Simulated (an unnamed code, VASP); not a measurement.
One calculation of Zr4Si8H, two programs

The input INCAR:

```
PREC = Accurate ; ENCUT = 520
EDIFF = 1E-6 ; ISMEAR = 0
SIGMA = 0.1 ; LREAL = F
LASPH = T ; NELM = 100
ALGO = Normal ; ISIF = 2
LWAVE = F ; LCHARG = F
LDIPOL = T ; IDIPOL = 3
DIPOL = 0.5 0.5 0.481 ; GGA = PS
NBANDS = 52
```

Contents of KPOINTS:

```
Automatic mesh
0
Gamma
  8 8 1
```

POSCAR

```
Zr4Si8H
1.0
    3.6567655750      0.0000000000      0.0000000000
    0.0000000000      3.6742585520      0.0000000000
    0.0000000000      0.0000000000     31.4530958601
Si Zr H
8 4 1
Direct
    0.2500000000      0.5000000000      0.2702436682
    0.7500000000      0.0000000000      0.2704583514
    0.2500000000      0.0000000000      0.3611375859
    0.7500000000      0.0000000000      0.4111138191
    0.2500000000      0.0000000000      0.5024279006
    0.7500000000      0.5000000000      0.5023556793
    0.2500000000      0.5000000000      0.5953667887
    0.7500000000      0.5000000000      0.6480932133
    0.7500000000      0.5000000000      0.3376312043
    0.2500000000      0.5000000000      0.4346202008
    0.7500000000      0.0000000000      0.5691137127
    0.2500000000      0.0000000000      0.6619846606
    0.2500000000      0.5000000000      0.6875435256
```

Input for the unnamed code:

```yaml
crystal:
  lattice:
    - [3.656765575, 0.0, 0.0]
    - [0.0, 3.674258552, 0.0]
    - [0.0, 0.0, 31.4530958601]
  atoms:
    - { symbol: Si, position: [0.25, 0.5, 0.2702436682] }
    - { symbol: Si, position: [0.75, 0.0, 0.2704583514] }
    - { symbol: Zr, position: [0.75, 0.5, 0.3376312043] }
    - { symbol: Si, position: [0.25, 0.0, 0.3611375859] }
    - { symbol: Si, position: [0.75, 0.0, 0.4111138191] }
    - { symbol: Zr, position: [0.25, 0.5, 0.4346202008] }
    - { symbol: Si, position: [0.25, 0.0, 0.5024279006] }
    - { symbol: Si, position: [0.75, 0.5, 0.5023556793] }
    - { symbol: Zr, position: [0.75, 0.0, 0.5691137127] }
    - { symbol: Si, position: [0.25, 0.5, 0.5953667887] }
    - { symbol: Si, position: [0.75, 0.5, 0.6480932133] }
    - { symbol: Zr, position: [0.25, 0.0, 0.6619846606] }
    - { symbol: H, position: [0.25, 0.5, 0.6875435256] }
basis:
  ecutwfc: 420
kpoints:
  mp_grid: { grid: [8, 8, 1] }
hamiltonian:
  xc: pbesol
scf:
  occupations: { method: gaussian, width: 0.1 }
output:
  forces: true
  stress: true
  eigenvalues: true
  write_density: true
  write_potential: true
  elf: true
  volumetric_format: npy
efield:
  axis: 3
  dipole_correction: true
  ramp_width: 0.04
```

Alike in both runs: task single point; functional PBEsol; k mesh 8 × 8 × 1; occupations gaussian, width 0.1 eV; no spin polarisation.

|  | VASP | unnamed code |
| --- | --- | --- |
| version | VASP 6.6.1 | unnamed code |
| potentials or method | VASP PAW PBE potentials, release 64 (Si, Zr_sv, H) | scalar-relativistic, plane waves, PAW |
| plane-wave cutoff (eV) | 520 | 420 |
| valence electrons in the cell | 81 | 81 |

|  | VASP | unnamed code | unnamed code less VASP |
| --- | --- | --- | --- |
| gap on the k mesh at the Fermi level (eV) | none | none | - |
| rms of the force components (eV/Å) | 0.228 | 0.226 | -0.0019 |

VASP's potentials were made for PBE, not for PBEsol. A gap of «none» marks a metal or a gap that the smearing closes. The unnamed code's warnings: xc potential rough in thin density.

Run times:

|  | unnamed code | VASP |
| --- | --- | --- |
| wall time | 41 s | not given |
| run on | 2 threads | 1 core |
| processor | Arm Neoverse V2 | AMD EPYC 7R43 (Zen 3) |
| launch command | `dft run input.yaml --threads 2 --pin off --max-ram 5120MiB --backend cpu --events-out ev --progress --plain --runs-dir out` | `mpirun -np 1 vasp_std > vasp.out` |

Each run was timed once on a host shared with other jobs, which can slow it. A time includes anything else that the run computed. The unnamed code was a development build.
